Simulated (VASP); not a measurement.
BeTe:

```
CELL_PARAMETERS angstrom
5.54000 0.00000 0.00000
0.00000 5.54000 0.00000
0.00000 0.00000 5.54000
ATOMIC_POSITIONS crystal
Be 0.00000 0.00000 0.00000
Be 0.00000 0.50000 0.50000
Be 0.50000 0.00000 0.50000
Be 0.50000 0.50000 0.00000
Te 0.25000 0.25000 0.25000
Te 0.25000 0.75000 0.75000
Te 0.75000 0.25000 0.75000
Te 0.75000 0.75000 0.25000
```

```yaml
Program: VASP 6.6.1
Task: relaxation of cell and atoms
Functional: PBE
Potentials_or_basis: VASP PAW PBE potentials, release 64 (Be, Te)
Cutoff: 600 eV
k_mesh: 4 × 4 × 4
Occupations: methfessel-paxton, width 0.02 eV
Spin: no spin polarisation
```

At the start: pressure 4.5 GPa; volume 21.25 Å³/atom.

Task: Where does the relaxation end?

Result: Over 3 steps the energy falls by 19.8 meV/atom and the volume is 22.76 Å³/atom (+7.1 %); space group F-43m (No. 216, to 0.1 Å) before and after.

Step by step:
| step | energy change (eV) | largest force (eV/Å) | pressure (GPa) | volume (Å³) |
| --- | --- | --- | --- | --- |
| 1 | 0.0000 | 0.0000 | 4.46 | 170.03 |
| 2 | -0.1509 | 0.0000 | -0.86 | 185.00 |
| 3 | -0.1588 | 0.0000 | 0.02 | 182.09 |

Final structure:
```yaml
crystal:
  lattice:
    - [5.66800, 0.00000, 0.00000]
    - [0.00000, 5.66800, 0.00000]
    - [0.00000, 0.00000, 5.66800]
  atoms:
    - { symbol: Be, position: [0.00000, 0.00000, 0.00000] }
    - { symbol: Be, position: [0.00000, 0.50000, 0.50000] }
    - { symbol: Be, position: [0.50000, 0.00000, 0.50000] }
    - { symbol: Be, position: [0.50000, 0.50000, 0.00000] }
    - { symbol: Te, position: [0.25000, 0.25000, 0.25000] }
    - { symbol: Te, position: [0.25000, 0.75000, 0.75000] }
    - { symbol: Te, position: [0.75000, 0.25000, 0.75000] }
    - { symbol: Te, position: [0.75000, 0.75000, 0.25000] }
```

Cost: the PBE cell relaxation behind this (8 atoms in its input) needed 97 s of wall time on one MPI rank of Intel Xeon Platinum 8488C (Sapphire Rapids). Command: `mpirun -np 1 vasp_std > vasp.out`. The host was shared with other jobs, which can slow a run.
